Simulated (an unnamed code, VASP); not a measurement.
**BP: VASP beside the unnamed code**

```
B P
1.0
     0.00000    2.24538    2.24538
     2.24538    0.00000    2.24538
     2.24538    2.24538    0.00000
B P
1 1
Direct
  0.00000 0.00000 0.00000
  0.75000 0.75000 0.75000
```

Alike in both runs: functional LDA; k mesh 8 × 8 × 8; occupations gaussian, width 0.02 eV; no spin polarisation.

The unnamed code relaxed the structure, and its values are those at the end. VASP's run is a single point on that final structure, the one shown.

|  | VASP | unnamed code |
| --- | --- | --- |
| version | VASP 6.6.1 | unnamed code |
| potentials or method | VASP PAW LDA potentials, release 64 (B, P), cutoff 500 eV | scalar-relativistic, plane waves, PAW |
| valence electrons in the cell | 8 | 8 |

The unnamed code gave:

| Item | Value |
| --- | --- |
| gap on the k mesh at the Fermi level (eV) | 1.18 |
| least direct gap on the mesh (eV) | 3.43 |
| pressure (GPa) | 0.0 |

What did VASP give for the same quantities?

gap on the k mesh at the Fermi level (eV): 1.18; least direct gap on the mesh (eV): 3.43; pressure (GPa): -0.1.

LDA's correlation is that of Perdew and Zunger in VASP and of Perdew and Wang (1992) in the unnamed code.

How long it took:

|  | VASP | unnamed code |
| --- | --- | --- |
| wall time | not given | 1.9 s |
| run on | 1 core | 4 threads |
| processor | Intel Xeon 8259CL | Intel Xeon Platinum 8488C (Sapphire Rapids) |
| launch command | `mpirun -np 1 vasp_std > vasp.out` | `dft run input.yaml --threads 4 --pin off --max-ram 10240MiB --backend cpu --events-out ev --progress --plain --runs-dir out` |

Each run was timed once on a host shared with other jobs, which can slow it. The unnamed code's time covers its whole relaxation, of 7 steps. The unnamed code was a development build. These times show the scale of the cost.
